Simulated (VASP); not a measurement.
Input of a VASP 6.6.1 run:

INCAR

```
PREC = Accurate ; ENCUT = 690
EDIFF = 1E-6 ; ISMEAR = -1
SIGMA = 0.05 ; LREAL = F
LASPH = T ; NELM = 120
ALGO = Normal ; ISIF = 2
LWAVE = F ; LCHARG = T
GGA = PE ; LELF = T
LVHAR = T ; NBANDS = 24
GGA_COMPAT = F
```

The input KPOINTS:

```
regular mesh
0
Gamma
  12 12 7
```

The input POSCAR:

```
Co
1.0
    2.4719999032      0.0000000000      0.0000000000
   -1.2359999516      2.1408147143      0.0000000000
    0.0000000000      0.0000000000      4.0211440800
Co
2
Direct
    0.6666666667      0.3333333333      0.7500000000
    0.3333333333      0.6666666667      0.2500000000
```

Potentials or basis: VASP PAW PBE potentials, release 64 (Co_sv).

The run is started by

```sh
$ cat potpaw_PBE.64/Co_sv/POTCAR > POTCAR
$ mpirun -np 1 vasp_std > vasp.out
```

Question: Predict the band gap on the k mesh.

Answer: Zero (bands 17 and 18 overlap by 1.43 eV).

Question: Predict the pressure.

Answer: -8.3 GPa.

Stress tensor (GPa, compression positive):
```
-7.63  0.00  0.00
 0.00 -7.63  0.00
 0.00  0.00 -9.60
```

Caveat: the cell stands under tension; the run has no spin polarisation. Spin polarisation is off, so any magnetic state and its effect on volume and gap are missing.

Cost: the PBE single point behind this (2 atoms in its input) needed 20 s on one MPI rank of Intel Xeon 6975P-C (Granite Rapids). The host was shared with other jobs, which can slow a run.
